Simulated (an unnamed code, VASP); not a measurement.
GePt: VASP beside the unnamed code

```xyz
2
Lattice="2.7801 0.0000 0.0000 0.0000 2.7801 0.0000 0.0000 0.0000 4.8601" Properties=species:S:1:pos:R:3 pbc="T T T"
Ge    0.0000    0.0000    4.7443
Pt    0.0000    0.0000    2.3142
```

Alike in both runs: functional PBE; k mesh 6 × 6 × 5; occupations gaussian, width 0.2 eV; no spin polarisation.

The unnamed code relaxed the structure, and its values are those at the end. VASP's run is a single point on that final structure, the one shown.

|  | VASP | unnamed code |
| --- | --- | --- |
| version | VASP 6.6.1 | unnamed code |
| potentials or method | VASP PAW PBE potentials, release 64 (Ge_d, Pt_sv_GW) | scalar-relativistic, plane waves, PAW |
| plane-wave cutoff (eV) | 570 | 420 |
| valence electrons in the cell | 32 | 32 |

The unnamed code gave:

- gap on the k mesh at the Fermi level (eV): none
- pressure (GPa): -0.1

Problem. Which values does VASP return?

Solution. gap on the k mesh at the Fermi level (eV): none; pressure (GPa): -0.6.

A gap of «none» marks a metal or a gap that the smearing closes. The functional is the same, so the differences come from potentials, cutoffs and numerics.

The k mesh is coarse, so the values compare programs but aren't converged. Neither program's run includes spin-orbit coupling.

Run times:

- unnamed code: 9.5 s of wall time on 1 thread of an AMD EPYC 9R45 (Zen 5), started by `dft run input.yaml --threads 1 --pin off --max-ram 2560MiB --backend cpu --events-out ev --progress --plain --runs-dir out`.

Each time is that of a single run on a host shared with other jobs, which can slow it. The unnamed code's time covers its whole relaxation, of 13 steps. The unnamed code was a development build.
